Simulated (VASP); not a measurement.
Crystal: ScB2.

```
Sc B
1.0
     0.00000    2.51500    2.51500
     2.51500    0.00000    2.51500
     2.51500    2.51500    0.00000
Sc B
1 2
Direct
  0.00000 0.00000 0.00000
  0.25000 0.25000 0.25000
  0.75000 0.75000 0.75000
```

```yaml
Program: VASP 6.6.1
Task: relaxation of cell and atoms
Functional: PBEsol
Potentials_or_basis: VASP PAW PBE potentials, release 64 (Sc_sv, B)
Cutoff: 500 eV
k_mesh: 9 × 9 × 9
Occupations: gaussian, width 0.1 eV
Spin: no spin polarisation
```

At the start: pressure 27.8 GPa; volume 10.61 Å³/atom.

Q: How do energy, volume and symmetry change on relaxing?

A: Over 3 steps the energy falls by 159.8 meV/atom and the volume is 12.71 Å³/atom (+19.9 %); space group Fm-3m (No. 225, to 0.1 Å) before and after.

Step by step:
| step | energy change (eV) | largest force (eV/Å) | pressure (GPa) | volume (Å³) |
| --- | --- | --- | --- | --- |
| 1 | 0.0000 | 0.0000 | 27.80 | 31.82 |
| 2 | -0.4141 | 0.0000 | -6.84 | 41.06 |
| 3 | -0.4794 | 0.0000 | 0.11 | 38.14 |

Final structure:
```yaml
crystal:
  lattice:
    - [0.00000, 2.67178, 2.67178]
    - [2.67178, 0.00000, 2.67178]
    - [2.67178, 2.67178, 0.00000]
  atoms:
    - { symbol: Sc, position: [0.00000, 0.00000, 0.00000] }
    - { symbol: B, position: [0.25000, 0.25000, 0.25000] }
    - { symbol: B, position: [0.75000, 0.75000, 0.75000] }
```

Caveat: the volume moved by over 15 % at a fixed basis, so the end points are rough; the PAW data sets were made with another functional, which shifts forces and pressure a little; an odd number of electrons without spin polarisation forces a metal; a magnetic or distorted state may lie lower.

The PBEsol cell relaxation behind this (3 atoms in its input) took 63 s of wall time on one MPI rank of AMD EPYC 7R13 (Zen 3). Command: `mpirun -np 1 vasp_std > vasp.out`. The host was shared with other jobs, which can slow a run.
